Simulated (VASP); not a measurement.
Wanted: the native input for a VASP 6.6.1 run.

```yaml
Task: single point
Functional: PBE
Potentials_or_basis: VASP PAW PBE potentials, release 64 (Mg, Sn_d, N)
Cutoff: 600 eV
k_mesh: 3 × 3 × 3
Occupations: gaussian, width 0.15 eV
Spin: no spin polarisation
Dipole_correction: no
Further_INCAR_settings: ALGO = Normal; EDIFF = 1e-06; NBANDS = 28
```

The structure of MgSn2N2 lies in POSCAR:

```
MgSn2N2
1.0
    5.2583516865      0.0000000000      0.0000000000
   -2.6291758433      4.5538661426      0.0000000000
    0.0000000000      0.0000000000      5.6618386599
Mg Sn N
1 2 2
Direct
    0.0000000000      0.0000000000      0.5000000000
    0.3333333333      0.6666666667      0.5000118014
    0.6666666667      0.3333333333      0.4999881986
    0.0000000000      0.0000000000      0.0992519763
    0.0000000000      0.0000000000      0.9007480237
```

The cell was generated, and may not be a known phase.

These files were run (other wordings do the same):

INCAR

```
PREC = Accurate ; ENCUT = 600
EDIFF = 1E-6 ; ISMEAR = 0
SIGMA = 0.15 ; LREAL = False
LASPH = True ; NELM = 120
ALGO = Normal ; ISIF = 2
LWAVE = False ; LCHARG = False
GGA = PE ; NBANDS = 28
GGA_COMPAT = False
```

KPOINTS

```
Automatic mesh
0
Gamma
  3 3 3
```

Potentials or basis: VASP PAW PBE potentials, release 64 (Mg, Sn_d, N).

The run is started by

```bash
$ cat potpaw_PBE.64/Mg/POTCAR potpaw_PBE.64/Sn_d/POTCAR potpaw_PBE.64/N/POTCAR > POTCAR
$ mpirun -np 1 vasp_std > vasp.out
```

It gave:

* Pressure: 0.8 GPa
* Largest force: 1.259 eV/Å
* Band gap on the k mesh: zero (bands 20 and 21 overlap by 0.25 eV)

Caveat: the k points lie up to 0.46 Å⁻¹ apart; the standard files for N, O and F lose accuracy on very short bonds; semilocal functionals underestimate gaps, and a narrow one can read as zero; spin-orbit coupling is left out, which moves the levels of the heavy elements; forces of over 1 eV/Å act on the atoms, so gaps and moduli don't describe the material at rest.

Run time: 57 s on 1 thread of Intel Xeon 8481C, on a shared host, peak memory 0.28 GiB.
